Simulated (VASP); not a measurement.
# BiS in VASP: settings compared

BiS is run at these levels: PBE0, PBE; tasks: single point.

All numbers are computed with VASP 6.6.1; they aren't measurements. Logs are shortened: lines on timing, memory, paths and dates and some standing lists are left out, and cuts for length are marked.

## Step 1: The cell of the first run

Symmetry: Pm-3m, No. 221, cubic system. The conventional cell has a = 3.557 Å, b = 3.557 Å, c = 3.557 Å, α = 90.00°, β = 90.00°, γ = 90.00°. Within 4.1 Å of Bi (site symmetry m-3m) lie 8 S at 3.08 Å and 6 Bi at 3.56 Å. S (site symmetry m-3m) has 8 Bi at 3.08 Å and 6 S at 3.56 Å within 4.1 Å.

## Step 2: Single point, PBE0

File POSCAR:

```
BiS
1.0
    3.5573001097      0.0000000000      0.0000000000
    0.0000000000      3.5573001097      0.0000000000
    0.0000000000      0.0000000000      3.5573001097
Bi S
1 1
Direct
    0.5000000000      0.5000000000      0.5000000000
    0.0000000000      0.0000000000      0.0000000000
```

File INCAR.step1:

```
SYSTEM = BiS
PREC = Accurate
ENCUT = 450
EDIFF = 1E-5
ISMEAR = -1
SIGMA = 0.05
LREAL = .False.
LASPH = .True.
NELM = 300
ALGO = All
ISIF = 2
LWAVE = .True.
LCHARG = .False.
GGA = PE
NBANDS = 18
GGA_COMPAT = .False.
ISEARCH = 1
KPAR = 4
```

File INCAR.step2:

```
SYSTEM = BiS
PREC = Accurate
ENCUT = 450
EDIFF = 1E-6
ISMEAR = -1
SIGMA = 0.05
LREAL = .False.
LASPH = .True.
NELM = 300
ALGO = All
ISIF = 2
LWAVE = .False.
LCHARG = .False.
GGA = PE
LHFCALC = .True.
AEXX = 0.25
PRECFOCK = Normal
ISTART = 1
NBANDS = 18
GGA_COMPAT = .False.
ISEARCH = 1
KPAR = 4
```

File KPOINTS:

```
regular mesh
0
Gamma
  4 4 4
  0 0 0
```

Potentials or basis: VASP PAW PBE potentials, release 64 (Bi_d, S).

Launch:

```bash
$ cat potpaw_PBE.64/Bi_d/POTCAR potpaw_PBE.64/S/POTCAR > POTCAR
$ cp INCAR.step1 INCAR
$ mpirun -np 4 vasp_std > vasp.out
$ cp INCAR.step2 INCAR
$ mpirun -np 4 vasp_std > vasp.out
```

OUTCAR:

```text
SYSTEM = BiS
   PREC = Accurate
   ENCUT = 450
   EDIFF = 1E-6
   ISMEAR = -1
   LREAL = .False.
   LASPH = .True.
   NELM = 300
   ISIF = 2
   GGA = PE
   LHFCALC = .True.
   AEXX = 0.25
   PRECFOCK = Normal
   ISTART = 1

 ion  position               nearest neighbor table
   1  0.500  0.500  0.500-   2 3.08   2 3.08   2 3.08   2 3.08   2 3.08   2 3.08   2 3.08   2 3.08

   2  0.000  0.000  0.000-   1 3.08   1 3.08   1 3.08   1 3.08   1 3.08   1 3.08   1 3.08   1 3.08

  LATTYP: Found a simple cubic cell.
 ALAT       =     3.5573001097

  Lattice vectors:

 A1 = (   3.5573001097,   0.0000000000,   0.0000000000)
 A2 = (   0.0000000000,   3.5573001097,   0.0000000000)
 A3 = (   0.0000000000,   0.0000000000,   3.5573001097)

Analysis of symmetry for initial positions (statically):
=====================================================================
 Subroutine PRICEL returns:
 Original cell was already a primitive cell.

 Routine SETGRP: Setting up the symmetry group for a
 simple cubic supercell.

 Subroutine GETGRP returns: Found 48 space group operations
 (whereof 48 operations were pure point group operations)
 out of a pool of 48 trial point group operations.

The static configuration has the point symmetry O_h .

Analysis of symmetry for dynamics (positions and initial velocities):
=====================================================================
 Subroutine PRICEL returns:
 Original cell was already a primitive cell.

 Routine SETGRP: Setting up the symmetry group for a
 simple cubic supercell.

 Subroutine GETGRP returns: Found 48 space group operations
 (whereof 48 operations were pure point group operations)
 out of a pool of 48 trial point group operations.

The dynamic configuration has the point symmetry O_h .

 Subroutine INISYM returns: Found 48 space group operations
 (whereof 48 operations are pure point group operations),
 and found     1 'primitive' translations

----------------------------------------------------------------------------------------

                                     Primitive cell

  volume of cell :      45.0154

  direct lattice vectors                    reciprocal lattice vectors
     3.557300110  0.000000000  0.000000000     0.281112071  0.000000000  0.000000000
     0.000000000  3.557300110  0.000000000     0.000000000  0.281112071  0.000000000
     0.000000000  0.000000000  3.557300110     0.000000000  0.000000000  0.281112071

  length of vectors
     3.557300110  3.557300110  3.557300110     0.281112071  0.281112071  0.281112071

  position of ions in fractional coordinates (direct lattice)
     0.500000000  0.500000000  0.500000000
     0.000000000  0.000000000  0.000000000

  ion indices of the primitive-cell ions
   primitive index   ion index
                 1           1
                 2           2

----------------------------------------------------------------------------------------

 KPOINTS: regular mesh

Automatic generation of k-mesh.
 Grid dimensions read from file:
 generate k-points for:    4    4    4

 Generating k-lattice:

  Cartesian coordinates                     Fractional coordinates (reciprocal lattice)
     0.070278018  0.000000000  0.000000000     0.250000000  0.000000000  0.000000000
     0.000000000  0.070278018  0.000000000     0.000000000  0.250000000  0.000000000
     0.000000000  0.000000000  0.070278018     0.000000000  0.000000000  0.250000000

  Length of vectors
     0.070278018  0.070278018  0.070278018

  Shift w.r.t. Gamma in fractional coordinates (k-lattice)
     0.000000000  0.000000000  0.000000000

 Subroutine IBZKPT returns following result:
 ===========================================

 Found     10 irreducible k-points:

 Following reciprocal coordinates:
            Coordinates               Weight
  0.000000  0.000000  0.000000      1.000000
  0.250000  0.000000  0.000000      6.000000
  0.500000  0.000000  0.000000      3.000000
  0.250000  0.250000  0.000000     12.000000
  0.500000  0.250000  0.000000     12.000000
  0.500000  0.500000  0.000000      3.000000
  0.250000  0.250000  0.250000      8.000000
  0.500000  0.250000  0.250000     12.000000
  0.500000  0.500000  0.250000      6.000000
  0.500000  0.500000  0.500000      1.000000
   k-points           NKPTS =     10   k-points in BZ     NKDIM =     64   number of bands    NBANDS=     18
   number of dos      NEDOS =    301   number of ions     NIONS =      2
   total plane-waves  NPLWV =  21952
   dimension x,y,z NGX =    28 NGY =   28 NGZ =   28
   dimension x,y,z NGXF=    56 NGYF=   56 NGZF=   56
   ions per type =               1   1
   NGX,Y,Z   is equivalent  to a cutoff of  13.09, 13.09, 13.09 a.u.
   NGXF,Y,Z  is equivalent  to a cutoff of  26.17, 26.17, 26.17 a.u.
 SYSTEM =  BiS
   PREC   = accura    normal or accurate (medium, high low for compatibility)
   ISTART =      1    job   : 0-new  1-cont  2-samecut
   ICHARG =      0    charge: 1-file 2-atom 10-const
   ISPIN  =      1    spin polarized calculation?
   LNONCOLLINEAR =      F non collinear calculations
   LSORBIT =      F    spin-orbit coupling
   LASPH  =      T    aspherical Exc in radial PAW
   ENCUT  =  450.0 eV  33.07 Ry    5.75 a.u.   6.15  6.15  6.15*2*pi/ulx,y,z
   NELM   =    300;   NELMIN=  2; NELMDL=  0     # of ELM steps
   EDIFF  = 0.1E-05   stopping-criterion for ELM
   LREAL  =      F    real-space projection
   EDIFFG = 0.1E-04   stopping-criterion for IOM
   NSW    =      0    number of steps for IOM
   IBRION =     -1    ionic relax: 0-MD 1-quasi-New 2-CG
   NFREE  =      0    steps in history (QN), initial steepest desc. (CG)
   ISIF   =      2    stress and relaxation
   ISYM   =      3    0-nonsym 1-usesym 2-fastsym
   POTIM  = 0.5000    time-step for ionic-motion
   TEBEG  =    0.0;   TEEND  =   0.0 temperature during run
   PSTRESS=    0.0 pullay stress
   NELECT =      21.0000    total number of electrons
   NUPDOWN=      -1.0000    fix difference up-down
   EMIN   =  10.00;   EMAX   =-10.00  energy-range for DOS
   EFERMI =   0.00;   METHOD = LEGACY
   ISMEAR =    -1;   SIGMA  =   0.05  broadening in eV -4-tet -1-fermi 0-gaus
   EFERMI_NEDOS =   21; number of points for ismear=-14 and -15
   IALGO  =     58    algorithm
   IMIX   =      4    mixing-type and parameters
     AMIX     =   0.40;   BMIX     =  1.00
     AMIX_MAG =   1.60;   BMIX_MAG =  1.00
  volume/ion in A,a.u.               =      22.51       151.89
  Fermi-wavevector in a.u.,A,eV,Ry     =   1.269679  2.399346 21.933760  1.612086
  Thomas-Fermi vector in A             =   2.402708
   LORBIT       =      0    0 simple, 1 ext, 2 COOP (PROOUT), +10 PAW based schemes
   GGA     = PE    functional components
   LHFCALC =     T    Hartree Fock is set to
   PRECFOCK=normal    Normal, Fast or Accurate (Low or Medium for compatibility)
   ENCUT4O =  -1.0   cutoff for four orbital integrals eV
   NKREDX  =     1    reduce k-point grid by
   NKREDY  =     1    reduce k-point grid by
   NKREDZ  =     1    reduce k-point grid by
   AEXX    =    0.2500 exact exchange contribution
   HFSCREEN=    0.0000 screening length (either q_TF or 0.3 A-1)
   HFSCREENC=   0.0000 screening length for correlation (either q_TF or 0.3 A-1)
   ENCUTFOCK=  -1.0 apply spherical cutoff to Coloumb kernel
   IVDW    =     0    specifies the selected vdW correction
   LEPSILON=     F    determine dielectric tensor
   LRPA    =     F    only Hartree local field effects (RPA)
 non-spin polarized calculation
  energy-cutoff  :      450.00
  volume of cell :       45.02
 maximum number of plane-waves:       992
 NGX is ok and might be reduce to    28
  NGX = 20; NGY = 20; NGZ = 20
   NGX = 13   NGY = 13   NGZ = 13

 number of electron      21.0000007 magnetization

 Free energy of the ion-electron system (eV)
  ---------------------------------------------------
  ext. energy  EPLUGINS =         0.00000000
  ---------------------------------------------------
  free energy    TOTEN  =       -10.70179340 eV

  energy without entropy =      -10.69563463  energy(sigma->0) =      -10.69871402

 E-fermi :   8.5642     XC(G=0):  -8.4948

 val. band max:        8.1243431693   @ k =   0.5000   0.5000   0.2500
 cond. band min:       8.6036308655   @ k =   0.5000   0.5000   0.2500
 fundamental gap:      0.4792876963
 Fermi energy:         8.5641895553

 k-point     1 :       0.0000    0.0000    0.0000
  band No.  band energies     occupation
      1     -17.8708      2.00000
      2     -17.8707      2.00000
      3     -17.7277      2.00000
      4     -17.7268      2.00000
      5     -17.7161      2.00000
      6      -9.1726      2.00000
[... 10 lines left out ...]
     17      21.3385      0.00000
     18      21.3488      0.00000

 k-point     2 :       0.2500    0.0000    0.0000
  band No.  band energies     occupation
      1     -17.8681      2.00000
      2     -17.8111      2.00000
      3     -17.7475      2.00000
      4     -17.7417      2.00000
      5     -17.7204      2.00000
      6      -8.4779      2.00000
[... 10 lines left out ...]
     17      21.1588      0.00000
     18      21.1624      0.00000

 k-point     3 :       0.5000    0.0000    0.0000
  band No.  band energies     occupation
      1     -17.8657      2.00000
      2     -17.7678      2.00000
      3     -17.7626      2.00000
      4     -17.7494      2.00000
      5     -17.7189      2.00000
      6      -7.0800      2.00000
[... 10 lines left out ...]
     17      22.6614      0.00000
     18      22.9540      0.00000

 k-point     4 :       0.2500    0.2500    0.0000
  band No.  band energies     occupation
      1     -17.8383      2.00000
      2     -17.7778      2.00000
      3     -17.7700      2.00000
      4     -17.7437      2.00000
      5     -17.7378      2.00000
      6      -7.8244      2.00000
[... 81 lines left out ...]
      4     -17.7613      2.00000
      5     -17.7115      2.00000
      6      -6.3143      2.00000
[... 10 lines left out ...]
     17      22.0538      0.00000
     18      23.9783      0.00000

 k-point     9 :       0.5000    0.5000    0.2500
  band No.  band energies     occupation
      1     -17.8177      2.00000
      2     -17.7877      2.00000
      3     -17.7793      2.00000
      4     -17.7420      2.00000
      5     -17.6781      2.00000
      6      -5.9136      2.00000
[... 10 lines left out ...]
     17      22.7903      0.00000
     18      24.9607      0.00000

 k-point    10 :       0.5000    0.5000    0.5000
  band No.  band energies     occupation
      1     -17.8133      2.00000
      2     -17.8122      2.00000
      3     -17.8014      2.00000
      4     -17.6782      2.00000
      5     -17.6781      2.00000
      6      -5.6903      2.00000
[... 10 lines left out ...]
     17      25.8146      0.00000
     18      25.9709      0.00000

------------------------ aborting loop because EDIFF is reached ----------------------------------------

  FORCE on cell =-STRESS in cart. coord.  units (eV):
  Direction    XX          YY          ZZ          XY          YZ          ZX
  --------------------------------------------------------------------------------------
  -------------------------------------------------------------------------------------
  Total       -0.5119731     -0.5119731     -0.5119731      0.0000000      0.0000000      0.0000000
  in kB      -18.2220077    -18.2220077    -18.2220077      0.0000000      0.0000000      0.0000000
  external PRESSURE =     -18.2220077 kB  Pullay stress =       0.0000000 kB

 VOLUME and BASIS-vectors are now :
 -----------------------------------------------------------------------------
  energy-cutoff  :      450.00
  volume of cell :       45.02
      direct lattice vectors                 reciprocal lattice vectors
     3.557300110  0.000000000  0.000000000     0.281112071  0.000000000  0.000000000
     0.000000000  3.557300110  0.000000000     0.000000000  0.281112071  0.000000000
     0.000000000  0.000000000  3.557300110     0.000000000  0.000000000  0.281112071

 POSITION                                       TOTAL-FORCE (eV/Angst)
 -----------------------------------------------------------------------------------
      1.77865      1.77865      1.77865         0.000000      0.000000      0.000000
      0.00000      0.00000      0.00000         0.000000      0.000000      0.000000
 -----------------------------------------------------------------------------------
    total drift:                                0.000019      0.000020      0.000020

  FREE ENERGIE OF THE ION-ELECTRON SYSTEM (eV)
  ---------------------------------------------------
  free  energy   TOTEN  =       -10.7017934004 eV

  energy  without entropy=      -10.6956339465  energy(sigma->0) =      -10.69871367
```

Wall time 30 min (4 MPI ranks of Intel Xeon Platinum 8259CL at 2.50GHz (Skylake/Cascade Lake), shared host); peak memory 0.16 GiB.

Results:

```
Free energy            : -10.7018 eV
Pressure               : -1.8 GPa
Band gap on the k mesh : zero (an odd number of electrons rules out a gap without spin polarisation)
```

Levels at points of the mesh, in eV from the Fermi level:
```
           k point  band 8  band 9  band 10  band 11  band 12  band 13
(0.00, 0.00, 0.00)   -4.29   -4.28    -4.28     4.45     4.45     5.56
(0.50, 0.00, 0.00)   -2.70   -2.69    -2.55    -2.04     2.23     2.24
(0.50, 0.50, 0.00)   -7.88   -7.87    -2.38     3.19     3.26     4.20
(0.50, 0.50, 0.50)   -5.17   -5.16    -5.12    -3.66    -3.63    -3.55
```

Caveat: the k points lie up to 0.44 Å⁻¹ apart, too coarse for converged energies and pressures of a metal; the PAW data sets were made with another functional, which shifts forces and pressure a little; spin-orbit coupling is left out, which moves the levels of the heavy elements; an odd number of electrons without spin polarisation forces a metal; a magnetic or distorted state may lie lower.

## Step 3: Single point, PBE

This run uses another cell than the first one, of 32.07 Å³/atom.

File INCAR:

```
SYSTEM = BiS
  ALGO = Normal
  EDIFF = 1E-6
  ENCUT = 500
  GGA = PE
  GGA_COMPAT = .FALSE.
  ISIF = 2
  ISMEAR = -1
  LASPH = .TRUE.
  LCHARG = .TRUE.
  LELF = .TRUE.
  LREAL = .FALSE.
  LVHAR = .TRUE.
  LWAVE = .FALSE.
  NBANDS = 18
  NELM = 120
  PREC = Accurate
  SIGMA = 0.025
```

File KPOINTS:

```
k-points
0
G
  5 5 5
  0 0 0
```

File POSCAR:

```
BiS
1.0
    4.0029443400      0.0000000000      0.0000000000
    0.0000000000      4.0029443400      0.0000000000
    0.0000000000      0.0000000000      4.0029443400
Bi S
1 1
Direct
    0.4902620000      0.4902460000      0.4982210000
   -0.0004930000     -0.0020530000      0.0044410000
```

Potentials or basis: VASP PAW PBE potentials, release 64 (Bi_d, S).

Launch:

```bash
$ cat potpaw_PBE.64/Bi_d/POTCAR potpaw_PBE.64/S/POTCAR > POTCAR
$ mpirun -np 1 vasp_std > vasp.out
```

It took 46 s on 1 thread of Intel Xeon (Emerald Rapids), shared host; peak memory 0.21 GiB.

It converged, with:

- Free energy: -7.0321 eV
- Pressure: -11.0 GPa
- Largest force: 0.109 eV/Å
- Band gap on the k mesh: zero (an odd number of electrons rules out a gap without spin polarisation)

Forces on the atoms (eV/Å):
```
Bi  -0.075 -0.062 -0.050
S    0.075  0.062  0.050
```

Levels at points of the mesh, in eV from the Fermi level:
| k point | band 6 | band 7 | band 8 | band 9 | band 10 | band 11 | band 12 | band 13 | band 14 | band 15 |
| --- | --- | --- | --- | --- | --- | --- | --- | --- | --- | --- |
| (0.00, 0.00, 0.00) | -12.95 | -9.91 | -2.06 | -2.05 | -2.05 | 2.62 | 2.63 | 2.64 | 4.64 | 4.65 |

Caveat: the cell stands under tension; spin-orbit coupling is left out, which moves the levels of the heavy elements; an odd number of electrons without spin polarisation forces a metal; a magnetic or distorted state may lie lower.

The gap in the log of VASP goes by the Fermi energy; the results here count the filled bands.